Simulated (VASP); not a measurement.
Input of a VASP 6.6.1 run:

The input INCAR:

```
SYSTEM = Pd
ALGO = Normal
EDIFF = 1E-6
ENCUT = 500
GGA = PE
GGA_COMPAT = .FALSE.
ISIF = 2
ISMEAR = -1
ISPIN = 2
LASPH = .TRUE.
LCHARG = .FALSE.
LMAXMIX = 4
LORBIT = 11
LREAL = .FALSE.
LWAVE = .FALSE.
MAGMOM = 0.3
NBANDS = 15
NELM = 200
PREC = Accurate
SIGMA = 0.1
```

The input KPOINTS:

```
k-points
0
G
  14 14 14
  0 0 0
```

The input POSCAR:

```
Pd
1.0
    0.0000000000      2.1500000000      2.1500000000
    2.1500000000      0.0000000000      2.1500000000
    2.1500000000      2.1500000000      0.0000000000
Pd
1
Direct
    0.0000000000      0.0000000000      0.0000000000
```

Potentials or basis: VASP PAW PBE potentials, release 64 (Pd).

Run with:

```bash
$ cat potpaw_PBE.64/Pd/POTCAR > POTCAR
$ mpirun -np 1 vasp_std > vasp.out
```

(1) What does it give for the net moment?

(2) What does it give for the site moments?

(3) What does it give for the pressure?

## Answers

(1) 0.23 μB per cell.

(2) Pd +0.24 μB.

(3) -20.6 GPa.

Caveat: the cell stands under tension; a moment this small can come from the mesh or the smearing.

Cost: the PBE single point behind this took 37 s of wall time on one MPI rank of Intel Xeon 8481C. The host was shared, so the time is rough.
